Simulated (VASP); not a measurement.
A run of VASP 6.6.1 is set up as follows.

File INCAR:

```
SYSTEM = Ba
PREC     = Accurate       ! precision mode
ENCUT    = 520            ! plane-wave cutoff, eV
EDIFF    = 1E-7           ! SCF threshold, eV
ISMEAR   = -1             ! smearing method
SIGMA    = 0.1            ! smearing width, eV
LREAL    = .False.        ! projectors in reciprocal space
LASPH    = .True.         ! aspherical terms in the spheres
NELM     = 100            ! most SCF steps
ALGO     = Normal         ! electronic algorithm
ISIF     = 2              ! what is computed and relaxed
LWAVE    = .False.        ! write WAVECAR
LCHARG   = .True.         ! write CHGCAR
GGA      = B5             ! functional
ALDAX    = 1.0          
AGGAX    = 1.0          
AGGAC    = 1.0          
ALDAC    = 0.0          
LELF     = .True.         ! ELF
LVHAR    = .True.       
NBANDS   = 17             ! bands
```

KPOINTS

```
Automatic mesh
0
Gamma
  10 10 7
  0 0 0
```

POSCAR

```
Ba
1.0
   -3.9313605000      3.9305800187      2.1165753596
    3.9305800187     -3.9313605000      2.1165753596
    3.9332622787      3.9332622787     -2.1180048127
Ba
2
Direct
    0.9999757319      0.0000242681      0.0000000000
    0.7500242681      0.2499757319      0.5000000000
```

Potentials or basis: VASP PAW PBE potentials, release 64 (Ba_sv).

Command:

```bash
$ cat potpaw_PBE.64/Ba_sv/POTCAR > POTCAR
$ mpirun -np 1 vasp_std > vasp.out
```

Task: Predict the band gap on the k mesh.

Result: Zero (bands 10 and 11 overlap by 0.16 eV).

Task: Predict the pressure.

Result: 0.1 GPa.

Caveat: the PAW data sets were made with another functional, which shifts forces and pressure a little; spin-orbit coupling is left out, which moves the levels of the heavy elements.

Timing: the BLYP single point behind this (2 atoms in its input) needed 4.2 min on one MPI rank of Intel Xeon 6975P-C (Granite Rapids). The host was shared, so the time is rough.
